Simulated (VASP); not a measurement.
Input of a VASP 6.6.1 run:

The input INCAR:

```
PREC = Accurate
ENCUT = 400
EDIFF = 1E-6
ISMEAR = 1
SIGMA = 0.1
LREAL = False
LASPH = True
NELM = 120
ALGO = Normal
ISIF = 2
LWAVE = False
LCHARG = False
LDIPOL = True
IDIPOL = 3
DIPOL = 0.5 0.5 0.433
GGA = PE
IVDW = 12
NBANDS = 24
GGA_COMPAT = False
NELMDL = -8
```

The input KPOINTS:

```
Automatic mesh
0
Gamma
  12 12 1
```

The input POSCAR:

```
Sc
1.0
    3.2065023065      0.0000000000      0.0000000000
   -1.6032511533      2.7769124547      0.0000000000
    0.0000000000      0.0000000000     21.9819938121
Sc
3
Direct
    0.3333333333      0.6666666667      0.3184424516
    0.6666666667      0.3333333333      0.4324831171
    0.3333333333      0.6666666667      0.5483532055
```

Potentials or basis: VASP PAW PBE potentials, release 64 (Sc_sv).

Run with:

```bash
$ cat potpaw_PBE.64/Sc_sv/POTCAR > POTCAR
$ mpirun -np 1 vasp_std > vasp.out
```

(1) Predict the dispersion energy per atom.

(2) What does it give for the band gap on the k mesh?

(3) Estimate the largest force.

Results:

(1) -0.290 eV.

(2) zero (an odd number of electrons rules out a gap without spin polarisation).

(3) 0.089 eV/Å.

Time and hardware: the PBE+D3(BJ) single point behind this (3 atoms in its input) took 2.4 min of wall time on one MPI rank of Intel Xeon (Emerald Rapids). The host was shared with other jobs.
